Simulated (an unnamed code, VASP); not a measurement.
## Two plane-wave programs on Zn9O8

```
Zn O
1.0
    -3.25330   -5.63488    0.00000
     4.87995   -2.81744    0.00000
     0.00000    0.00000    5.20730
Zn O
9 8
Direct
  0.51460 0.34853 0.00297
  0.51874 0.65502 0.51198
  0.28208 0.88997 0.09293
  0.23845 0.21592 0.51059
  0.00387 0.31244 0.92699
  0.96470 0.58704 0.36854
  0.74738 0.85529 0.99135
  0.74153 0.14514 0.47764
  0.17810 0.63828 0.70935
  0.50564 0.33643 0.37547
  0.49340 0.68093 0.89960
  0.28292 0.87277 0.45419
  0.27761 0.16854 0.88974
  0.98427 0.24615 0.29486
  0.01915 0.71215 0.01321
  0.74454 0.81538 0.37491
  0.74119 0.17099 0.84824
```

Alike in both runs: functional PBE; dispersion D3(BJ); k mesh 2 × 2 × 2; occupations fermi-dirac, width 0.05 eV; no spin polarisation.

The unnamed code relaxed the structure, and its values are those at the end. VASP's run is a single point on that final structure, the one shown.

```csv
,VASP,unnamed code
version,VASP 6.6.1,unnamed code
potentials or method,"VASP PAW PBE potentials, release 64 (Zn, O)","scalar-relativistic, plane waves, PAW"
plane-wave cutoff (eV),520,420
valence electrons in the cell,156,156
```

The unnamed code gave:

```
rms of the force components (eV/Å) : 0.023
```

Task: Which values does VASP return?

Result: rms of the force components (eV/Å): 0.032.

The k mesh is coarse, so the values compare programs but aren't converged.

Run times:

|  | unnamed code | VASP |
| --- | --- | --- |
| wall time | 141 s | not given |
| run on | 1 thread | 1 core |
| processor | Arm Neoverse V1 | Intel Xeon Platinum 8259CL (Skylake/Cascade Lake) |
| launch command | `dft run input.yaml --threads 1 --pin off --max-ram 3072MiB --backend cpu --events-out ev --progress --plain --runs-dir out` | `mpirun -np 1 vasp_std > vasp.out` |

Each time is that of a single run on a host shared with other jobs, which can slow it. The unnamed code's time covers its whole relaxation, of 13 steps. The unnamed code was a development build.
